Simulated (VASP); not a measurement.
# ClH in VASP: single point with PBE

Aim: the single point of ClH with PBE.

All numbers are computed with VASP 6.6.1; they aren't measurements. Logs are shortened: lines on timing, memory, paths and dates and some standing lists are left out, and cuts for length are marked.

## Step 1: The cell of the first run

The cell holds a molecule in a box, 2 atoms: a = 15.000 Å, b = 15.500 Å, c = 16.000 Å, α = 90.00°, β = 90.00°, γ = 90.00°.

## Step 2: Single point, PBE

INCAR reads:

```
ALGO = Normal
EDIFF = 1E-6
ENCUT = 400
GGA = PE
GGA_COMPAT = False
ISIF = 2
ISMEAR = 0
ISYM = 0
LASPH = True
LCHARG = False
LREAL = False
LWAVE = False
NBANDS = 11
NELM = 120
NELMDL = -8
PREC = Accurate
SIGMA = 0.005
```

KPOINTS reads:

```
k-points
0
Gamma
  1 1 1
```

POSCAR reads:

```
HCl
1.0
   15.0000000000      0.0000000000      0.0000000000
    0.0000000000     15.5000000000      0.0000000000
    0.0000000000      0.0000000000     16.0000000000
Cl H
1 1
Direct
    0.4631272924      0.4989921833      0.4793614284
    0.5368727076      0.5010078167      0.5206385716
```

Potentials or basis: VASP PAW PBE potentials, release 64 (Cl, H).

Started as:

```sh
cat potpaw_PBE.64/Cl/POTCAR potpaw_PBE.64/H/POTCAR > POTCAR
mpirun -np 1 vasp_gam > vasp.out
```

OUTCAR:

```text
EDIFF = 1E-6
   ENCUT = 400
   GGA = PE
   ISIF = 2
   ISMEAR = 0
   ISYM = 0
   LASPH = True
   LREAL = False
   NELM = 120
   NELMDL = -8
   PREC = Accurate

 ion  position               nearest neighbor table
   1  0.463  0.499  0.479-   2 1.29
   2  0.537  0.501  0.521-   1 1.29

IMPORTANT INFORMATION: All symmetrisations will be switched off!
NOSYMM: (Re-)initialisation of all symmetry stuff for point group C_1.

----------------------------------------------------------------------------------------

                                     Primitive cell

  volume of cell :    3720.0000

  direct lattice vectors                    reciprocal lattice vectors
    15.000000000  0.000000000  0.000000000     0.066666667  0.000000000  0.000000000
     0.000000000 15.500000000  0.000000000     0.000000000  0.064516129  0.000000000
     0.000000000  0.000000000 16.000000000     0.000000000  0.000000000  0.062500000

  length of vectors
    15.000000000 15.500000000 16.000000000     0.066666667  0.064516129  0.062500000

  position of ions in fractional coordinates (direct lattice)
     0.463127292  0.498992183  0.479361428
     0.536872708  0.501007817  0.520638572

  ion indices of the primitive-cell ions
   primitive index   ion index
                 1           1
                 2           2

----------------------------------------------------------------------------------------

 KPOINTS: k-points

Automatic generation of k-mesh.
 Grid dimensions read from file:
 generate k-points for:    1    1    1

 Generating k-lattice:

  Cartesian coordinates                     Fractional coordinates (reciprocal lattice)
     0.066666667  0.000000000  0.000000000     1.000000000  0.000000000  0.000000000
     0.000000000  0.064516129  0.000000000     0.000000000  1.000000000  0.000000000
     0.000000000  0.000000000  0.062500000     0.000000000  0.000000000  1.000000000

  Length of vectors
     0.066666667  0.064516129  0.062500000

  Shift w.r.t. Gamma in fractional coordinates (k-lattice)
     0.000000000  0.000000000  0.000000000

 Subroutine IBZKPT returns following result:
 ===========================================

 Found      1 irreducible k-points:

 Following reciprocal coordinates:
            Coordinates               Weight
  0.000000  0.000000  0.000000      1.000000
   k-points           NKPTS =      1   k-points in BZ     NKDIM =      1   number of bands    NBANDS=     11
   number of dos      NEDOS =    301   number of ions     NIONS =      2
   total plane-waves  NPLWV = ******
   dimension x,y,z NGX =    98 NGY =  108 NGZ =  108
   dimension x,y,z NGXF=   196 NGYF=  216 NGZF=  216
   ions per type =               1   1
   NGX,Y,Z   is equivalent  to a cutoff of  10.86, 11.58, 11.22 a.u.
   NGXF,Y,Z  is equivalent  to a cutoff of  21.72, 23.17, 22.44 a.u.
 SYSTEM =  unknown system
   PREC   = accura    normal or accurate (medium, high low for compatibility)
   ISTART =      0    job   : 0-new  1-cont  2-samecut
   ICHARG =      2    charge: 1-file 2-atom 10-const
   ISPIN  =      1    spin polarized calculation?
   LNONCOLLINEAR =      F non collinear calculations
   LSORBIT =      F    spin-orbit coupling
   LASPH  =      T    aspherical Exc in radial PAW
   ENCUT  =  400.0 eV  29.40 Ry    5.42 a.u.  24.46 25.28 26.09*2*pi/ulx,y,z
   NELM   =    120;   NELMIN=  2; NELMDL= -8     # of ELM steps
   EDIFF  = 0.1E-05   stopping-criterion for ELM
   LREAL  =      F    real-space projection
   EDIFFG = 0.1E-04   stopping-criterion for IOM
   NSW    =      0    number of steps for IOM
   IBRION =     -1    ionic relax: 0-MD 1-quasi-New 2-CG
   NFREE  =      0    steps in history (QN), initial steepest desc. (CG)
   ISIF   =      2    stress and relaxation
   ISYM   =      0    0-nonsym 1-usesym 2-fastsym
   POTIM  = 0.5000    time-step for ionic-motion
   TEBEG  =    0.0;   TEEND  =   0.0 temperature during run
   PSTRESS=    0.0 pullay stress
   NELECT =       8.0000    total number of electrons
   NUPDOWN=      -1.0000    fix difference up-down
   EMIN   =  10.00;   EMAX   =-10.00  energy-range for DOS
   EFERMI =   0.00;   METHOD = LEGACY
   ISMEAR =     0;   SIGMA  =   0.01  broadening in eV -4-tet -1-fermi 0-gaus
   EFERMI_NEDOS =   21; number of points for ismear=-14 and -15
   IALGO  =     38    algorithm
   IMIX   =      4    mixing-type and parameters
     AMIX     =   0.40;   BMIX     =  1.00
     AMIX_MAG =   1.60;   BMIX_MAG =  1.00
  volume/ion in A,a.u.               =    1860.00     12551.90
  Fermi-wavevector in a.u.,A,eV,Ry     =   0.211312  0.399321  0.607537  0.044653
  Thomas-Fermi vector in A             =   0.980203
   LORBIT       =      0    0 simple, 1 ext, 2 COOP (PROOUT), +10 PAW based schemes
   GGA     = PE    functional components
   LHFCALC =     F    Hartree Fock is set to
   AEXX    =    0.0000 exact exchange contribution
   IVDW    =     0    specifies the selected vdW correction
   LEPSILON=     F    determine dielectric tensor
   LRPA    =     F    only Hartree local field effects (RPA)
 non-spin polarized calculation
 Gauss-broadening in eV      SIGMA  =   0.01
  energy-cutoff  :      400.00
  volume of cell :     3720.00
 maximum number of plane-waves:     33758
 NGX is ok and might be reduce to    98

 number of electron       7.9999997 magnetization

 Free energy of the ion-electron system (eV)
  ---------------------------------------------------
  ext. energy  EPLUGINS =         0.00000000
  ---------------------------------------------------
  free energy    TOTEN  =        -6.09990123 eV

  energy without entropy =       -6.09990123  energy(sigma->0) =       -6.09990123

 E-fermi :  -7.9278     XC(G=0):  -0.2041

 val. band max:       -7.9727148665   @ k =   0.0000   0.0000   0.0000
 cond. band min:      -1.1226520879   @ k =   0.0000   0.0000   0.0000
 fundamental gap:      6.8500627786
 Fermi energy:        -7.9278265730

 k-point     1 :       0.0000    0.0000    0.0000
  band No.  band energies     occupation
      1     -21.1276      2.00000
      2     -11.6812      2.00000
      3      -7.9728      2.00000
      4      -7.9727      2.00000
      5      -1.1227      0.00000
      6       0.0263      0.00000
      7       0.4477      0.00000
      8       0.5034      0.00000
      9       0.5084      0.00000
     10       0.5496      0.00000
     11       0.6093      0.00000

------------------------ aborting loop because EDIFF is reached ----------------------------------------

  FORCE on cell =-STRESS in cart. coord.  units (eV):
  Direction    XX          YY          ZZ          XY          YZ          ZX
  --------------------------------------------------------------------------------------
  -------------------------------------------------------------------------------------
  Total       -0.1606347     -0.0715033     -0.1033094     -0.0025120     -0.0014746     -0.0522622
  in kB       -0.0691842     -0.0307959     -0.0444946     -0.0010819     -0.0006351     -0.0225089
  external PRESSURE =      -0.0481582 kB  Pullay stress =       0.0000000 kB

 VOLUME and BASIS-vectors are now :
 -----------------------------------------------------------------------------
  energy-cutoff  :      400.00
  volume of cell :     3720.00
      direct lattice vectors                 reciprocal lattice vectors
    15.000000000  0.000000000  0.000000000     0.066666667  0.000000000  0.000000000
     0.000000000 15.500000000  0.000000000     0.000000000  0.064516129  0.000000000
     0.000000000  0.000000000 16.000000000     0.000000000  0.000000000  0.062500000

 POSITION                                       TOTAL-FORCE (eV/Angst)
 -----------------------------------------------------------------------------------
      6.94691      7.73438      7.66978         0.072542      0.002092      0.043577
      8.05309      7.76562      8.33022        -0.072542     -0.002092     -0.043577
 -----------------------------------------------------------------------------------
    total drift:                               -0.000491     -0.000089      0.000171

  FREE ENERGIE OF THE ION-ELECTRON SYSTEM (eV)
  ---------------------------------------------------
  free  energy   TOTEN  =        -6.0999012321 eV

  energy  without entropy=       -6.0999012321  energy(sigma->0) =       -6.09990123
```

OSZICAR:

```text
N       E                     dE             d eps       ncg     rms          rms(c)
DAV:   1     0.626018155608E+02    0.62602E+02   -0.13441E+03    30   0.276E+02
DAV:   2     0.269572505218E+02   -0.35645E+02   -0.35438E+02    33   0.485E+01
DAV:   3    -0.409804681982E+01   -0.31055E+02   -0.30978E+02    44   0.403E+01
[... 18 lines left out ...]
DAV:  22    -0.609989112442E+01   -0.20469E-04   -0.24014E-07    41   0.187E-03    0.438E-04
DAV:  23    -0.609989655584E+01   -0.54314E-05   -0.70932E-08    28   0.953E-04    0.571E-04
DAV:  24    -0.609989964712E+01   -0.30913E-05   -0.20796E-08    33   0.560E-04    0.310E-04
DAV:  25    -0.609990084929E+01   -0.12022E-05   -0.48694E-09    25   0.336E-04    0.220E-04
DAV:  26    -0.609990123206E+01   -0.38277E-06    0.42399E-09    36   0.184E-04
   1 F= -.60999012E+01 E0= -.60999012E+01  d E =-.479585E-37
```

Run time: 5.5 min. Hardware: 1 thread of Intel Xeon 8481C, shared host; peak memory 1.6 GiB.

Results:

| Property | Result |
| --- | --- |
| Free energy | -6.0999 eV |
| Largest force | 0.085 eV/Å |
| Gap between the frontier levels | 6.85 eV |

Forces in eV/Å, atoms in the order of the input:
```
Cl   0.073  0.002  0.044
H   -0.073 -0.002 -0.044
```

Levels at points of the mesh, in eV from the valence-band top:
| k point | band 1 | band 2 | band 3 | band 4 | band 5 | band 6 | band 7 | band 8 | band 9 |
| --- | --- | --- | --- | --- | --- | --- | --- | --- | --- |
| (0.00, 0.00, 0.00) | -13.15 | -3.71 | 0.00 | 0.00 | 6.85 | 8.00 | 8.42 | 8.48 | 8.48 |
